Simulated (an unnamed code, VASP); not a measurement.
## One calculation of H, two programs

File INCAR:

```
ALGO = Normal
EDIFF = 1E-7
ENCUT = 520
GGA = PE
ISIF = 2
ISMEAR = 0
LASPH = T
LCHARG = T
LELF = T
LREAL = F
LVHAR = T
LWAVE = F
NBANDS = 10
NELM = 80
PREC = Accurate
SIGMA = 0.02
```

File KPOINTS:

```
k-points
0
Gamma
  9 9 6
```

The input POSCAR:

```
H
1.0
    4.0074833064      0.0000000000      0.0000000000
   -2.0037416532      3.4705823486      0.0000000000
    0.0000000000      0.0000000000      4.9637953673
H
4
Direct
    0.3333333300      0.6666666700      0.1616732844
    0.6666666700      0.3333333300      0.6844324769
    0.6666666700      0.3333333300      0.8155675231
    0.3333333300      0.6666666700      0.3383267156
```

Input for the unnamed code:

```yaml
crystal:
  lattice:
    - [4.0074833064, 0.0, 0.0]
    - [-2.0037416532, 3.4705823486, 0.0]
    - [0.0, 0.0, 4.9637953673]
  atoms:
    - { symbol: H, position: [0.33333333, 0.66666667, 0.1616732844] }
    - { symbol: H, position: [0.66666667, 0.33333333, 0.6844324769] }
    - { symbol: H, position: [0.66666667, 0.33333333, 0.8155675231] }
    - { symbol: H, position: [0.33333333, 0.66666667, 0.3383267156] }
basis:
  ecutwfc: 420
kpoints:
  mp_grid: { grid: [9, 9, 6] }
hamiltonian:
  xc: pbe
scf:
  occupations: { method: gaussian, width: 0.02 }
output:
  forces: true
  stress: true
  eigenvalues: true
```

Alike in both runs: task single point; functional PBE; k mesh 9 × 9 × 6; occupations gaussian, width 0.02 eV; no spin polarisation.

|  | VASP | unnamed code |
| --- | --- | --- |
| version | VASP 6.6.1 | unnamed code |
| potentials or method | VASP PAW PBE potentials, release 64 (H) | scalar-relativistic, plane waves, PAW |
| plane-wave cutoff (eV) | 520 | 420 |
| valence electrons in the cell | 4 | 4 |

VASP gave:

```
gap on the k mesh at the Fermi level (eV)                     : 9.09
least direct gap on the mesh (eV)                             : 9.14
pressure (GPa)                                                : 0.3
traceless stress, the component that is largest in VASP (GPa) : 0.84
rms of the force components (eV/Å)                            : 2.320
```

**Question.** What did the unnamed code give for the same quantities?

**Answer.** gap on the k mesh at the Fermi level (eV): 9.09; least direct gap on the mesh (eV): 9.14; pressure (GPa): 0.4; traceless stress, the component that is largest in VASP (GPa): 0.81; rms of the force components (eV/Å): 2.309.

Atom by atom the forces differ by 0.013 eV/Å (rms over components). The functional is the same, so the differences come from potentials, cutoffs and numerics.

How long it took:

|  | unnamed code | VASP |
| --- | --- | --- |
| wall time | 3.3 s | not given |
| run on | 1 thread | 1 core |
| processor | not recorded | Intel Xeon 8259CL |
| launch command | `dft run input.yaml --threads 1 --pin off --max-ram 1331MiB --backend cpu --events-out ev --progress --plain --runs-dir out` | `mpirun -np 1 vasp_std > vasp.out` |

Each time is that of a single run on a host shared with other jobs, which can slow it. A time includes anything else that the run computed. The unnamed code was a development build. These times show the scale of the cost.
